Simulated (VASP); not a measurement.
Set up this calculation in VASP 6.6.1, as the native input.

| Quantity | Value |
| --- | --- |
| Task | single point |
| Functional | LDA |
| Potentials or basis | VASP PAW LDA potentials, release 64 (Te, Pb_d) |
| Cutoff | 500 eV |
| k mesh | 10 × 10 × 10 |
| Occupations | gaussian, width 0.1 eV |
| Spin | no spin polarisation |
| Dipole correction | no |
| Further INCAR settings | ALGO = Normal; EDIFF = 1e-06; NBANDS = 17 |

The structure of TePb lies in POSCAR:

```
TePb
1.0
    4.1648999208      0.0000000000      0.0000000000
    0.0000000000      4.1648999208      0.0000000000
    0.0000000000      0.0000000000      4.1648999208
Te Pb
1 1
Direct
    0.5000000000      0.5000000000      0.5000000000
    0.0000000000      0.0000000000      0.0000000000
```

This cell differs from its parent crystal: strained.

These files were run (other wordings do the same):

INCAR

```
SYSTEM = TePb
PREC = Accurate
ENCUT = 500
EDIFF = 1E-6
ISMEAR = 0
SIGMA = 0.1
LREAL = .FALSE.
LASPH = .TRUE.
NELM = 120
ALGO = Normal
ISIF = 2
LWAVE = .FALSE.
LCHARG = .TRUE.
LELF = .TRUE.
LVHAR = .TRUE.
NBANDS = 17
GGA_COMPAT = .FALSE.
```

KPOINTS

```
Automatic mesh
0
G
  10 10 10
  0 0 0
```

Potentials or basis: VASP PAW LDA potentials, release 64 (Te, Pb_d).

Launch:

```sh
$ cat potpaw_LDA.64/Te/POTCAR potpaw_LDA.64/Pb_d/POTCAR > POTCAR
$ mpirun -np 1 vasp_std > vasp.out
```

It gave:

* Pressure: -7.0 GPa
* Band gap on the k mesh: zero (bands 10 and 11 overlap by 0.96 eV)

Caveat: the cell differs from its parent crystal (strained); the cell stands under tension; spin-orbit coupling is left out, which moves the levels of the heavy elements.

Wall time 110 s on 1 thread of AMD EPYC 7R13 (shared host), peak memory 0.16 GiB.
